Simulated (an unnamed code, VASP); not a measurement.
Two plane-wave programs on BN

```
B N
1.0
     2.38908    0.00000    0.00000
    -1.19454    2.17036    0.00000
     0.00000    0.00000    6.59240
B N
2 2
Direct
  0.93085 0.00000 0.50000
  0.40260 0.66667 0.00000
  0.06894 0.00000 0.00000
  0.59764 0.33333 0.50000
```

Change from the starting cell: mode 4 frozen in at -0.174 Å, normal strain along x -0.0467.

Alike in both runs: task single point; functional PBE; dispersion D3(BJ); k mesh 12 × 12 × 4; occupations methfessel-paxton of order 1, width 0.05 eV; no spin polarisation.

```csv
,VASP,unnamed code
version,VASP 6.6.1,unnamed code
potentials or method,"VASP PAW PBE potentials, release 64 (B, N)","scalar-relativistic, plane waves, PAW"
plane-wave cutoff (eV),520,520
valence electrons in the cell,16,16
```

```tsv
	VASP	unnamed code	unnamed code less VASP
gap on the k mesh at the Fermi level (eV)	4.05	4.06	+0.009
least direct gap on the mesh (eV)	4.40	4.41	+0.007
pressure (GPa)	19.8	19.8	-0.04
traceless stress, the component that is largest in VASP (GPa)	30.31	30.14	-0.170
rms of the force components (eV/Å)	0.463	0.463	-0.0002
```

Atom by atom the forces differ by 0.000 eV/Å (rms over components).

Cost of the runs:

|  | VASP | unnamed code |
| --- | --- | --- |
| wall time | not given | 10 s |
| run on | 1 core | 1 thread |
| processor | Intel Xeon Platinum 8488C (Sapphire Rapids) | Arm Neoverse V1 |
| launch command | `mpirun -np 1 vasp_std > vasp.out` | `dft run input.yaml --threads 1 --pin off --max-ram 2048MiB --backend cpu --events-out ev --progress --plain --runs-dir out` |

Each time is that of a single run on a shared host, so it is rough. A run may also have computed things that aren't shown. The unnamed code was a development build. These times show the scale of the cost.
